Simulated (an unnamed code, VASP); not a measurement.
# One calculation of Mg, two programs

File INCAR:

```
ALGO = Normal
EDIFF = 1E-7
ENCUT = 520
GGA_COMPAT = False
ISIF = 2
ISMEAR = -1
LASPH = True
LCHARG = True
LNONCOLLINEAR = True
LORBIT = 11
LORBMOM = True
LREAL = False
LSORBIT = True
LVHAR = True
LWAVE = False
MAGMOM = 0 0 0 0 0 0
NBANDS = 16
NELM = 150
PREC = Accurate
SIGMA = 0.1
```

The input KPOINTS:

```
k-points
0
Gamma
  8 8 8
```

The input POSCAR:

```
Mg
1.0
    0.0000000000      3.3464940607      3.3464940607
    3.3464940607      0.0000000000      3.3464940607
    3.3464940607      3.3464940607      0.0000000000
Mg
2
Direct
    0.1250000000      0.1250000000      0.1250000000
    0.8750000000      0.8750000000      0.8750000000
```

Input for the unnamed code:

```yaml
crystal:
  lattice:
    - [0.0, 3.3464940607, 3.3464940607]
    - [3.3464940607, 0.0, 3.3464940607]
    - [3.3464940607, 3.3464940607, 0.0]
  atoms:
    - { symbol: Mg, position: [0.125, 0.125, 0.125] }
    - { symbol: Mg, position: [0.875, 0.875, 0.875] }
hamiltonian:
  xc: lda
  pseudopotentials:
    kind: paw_fr
    paw:
      Mg: "pseudopotentials/Mg.paw"
basis:
  ecutwfc: 420
  fft_grid_basis: typed
kpoints:
  mp_grid: { grid: [8, 8, 8], shift: [0, 0, 0] }
magnetization:
  noncollinear: true
  spin_orbit: true
scf:
  occupations: { method: fermi_dirac, width: 0.1 }
```

Alike in both runs: task single point; functional LDA; k mesh 8 × 8 × 8; occupations fermi-dirac, width 0.1 eV; non-collinear spin, spin-orbit coupling.

```csv
,VASP,unnamed code
version,VASP 6.6.1,unnamed code
potentials or method,"VASP PAW LDA potentials, release 64 (Mg), cutoff 520 eV","plane waves (420 eV) with PAW, fully relativistic with spin-orbit coupling"
valence electrons in the cell,4,20
```

|  | VASP | unnamed code | unnamed code less VASP |
| --- | --- | --- | --- |
| net moment per atom (μB) | 0.00 | 0.00 | 0.000 |

LDA's correlation is that of Perdew and Zunger in VASP and of Perdew and Wang (1992) in the unnamed code. VASP's potentials hold 4 valence electrons a cell and the unnamed code's 20, so a difference there can come from the potentials and not from the codes.

How long it took:

- unnamed code: 1.4 s of wall time on 2 threads of an Intel Xeon Platinum 8559C (Emerald Rapids), started by `dft run input.yaml --threads 2 --pin off --max-ram 5120MiB --backend cpu --events-out ev --progress --plain --runs-dir out`.

Each time is that of a single run on a shared host, so it is rough. A time includes anything else that the run computed. The unnamed code was a development build. These times show the scale of the cost.
